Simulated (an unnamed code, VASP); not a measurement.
TePb in VASP and in the unnamed code

INCAR

```
SYSTEM = TePb
ALGO = Normal ; EDIFF = 1E-7
ENCUT = 520 ; GGA = PE
ISIF = 2 ; ISMEAR = -1
LASPH = .TRUE. ; LCHARG = .TRUE.
LELF = .TRUE. ; LREAL = .FALSE.
LVHAR = .TRUE. ; LWAVE = .FALSE.
NBANDS = 28 ; NELM = 80
PREC = Accurate ; SIGMA = 0.1
```

File KPOINTS:

```
k-points
0
G
  9 9 5
  0 0 0
```

POSCAR

```
TePb
1.0
    4.2435931841      0.0000000000      0.0000000000
   -2.1217965921      3.6750595008      0.0000000000
    0.0000000000      0.0000000000      7.8453938492
Pb Te
2 2
Direct
    0.0000000000      0.0000000000      0.0000000000
    0.0000000000      0.0000000000      0.5000000000
    0.3333333333      0.6666666667      0.2500000000
    0.6666666667      0.3333333333      0.7500000000
```

Input for the unnamed code:

```yaml
crystal:
  lattice:
    - [4.2435931841, 0.0, 0.0]
    - [-2.1217965921, 3.6750595008, 0.0]
    - [0.0, 0.0, 7.8453938492]
  atoms:
    - { symbol: Pb, position: [0.0, 0.0, 0.0] }
    - { symbol: Pb, position: [0.0, 0.0, 0.5] }
    - { symbol: Te, position: [0.3333333333, 0.6666666667, 0.25] }
    - { symbol: Te, position: [0.6666666667, 0.3333333333, 0.75] }
kpoints:
  mp_grid: { grid: [9, 9, 5] }
scf:
  occupations: { method: fermi_dirac, width: 0.1 }
hamiltonian:
  xc: pbe
  pseudopotentials: { kind: all_electron, lapw: { basis_error: 0.0005 } }
output:
  forces: true
  stress: true
  eigenvalues: true
  populations: true
```

Alike in both runs: task single point; functional PBE; k mesh 9 × 9 × 5; occupations fermi-dirac, width 0.1 eV; no spin polarisation.

```csv
,VASP,unnamed code
version,VASP 6.6.1,unnamed code
potentials or method,"VASP PAW PBE potentials, release 64 (Pb_d, Te), cutoff 520 eV","all-electron LAPW, scalar-relativistic"
```

|  | VASP | unnamed code | unnamed code less VASP |
| --- | --- | --- | --- |
| pressure (GPa) | 8.2 | 8.2 | +0.06 |

The unnamed code ran all-electron here, and VASP with PAW potentials.

Neither program's run includes spin-orbit coupling.

Run times:

|  | VASP | unnamed code |
| --- | --- | --- |
| wall time | not given | 24 s |
| run on | 1 core | 1 thread |
| processor | Intel Xeon Platinum 8259CL (Skylake/Cascade Lake) | Intel Xeon 6975P-C (Granite Rapids) |
| launch command | `mpirun -np 1 vasp_std > vasp.out` | `dft run input.yaml --threads 1 --pin off --max-ram 3584MiB --backend cpu --events-out ev --progress --plain --runs-dir out` |

Each time is that of a single run on a host shared with other jobs, which can slow it. A time includes anything else that the run computed. The unnamed code was a development build.
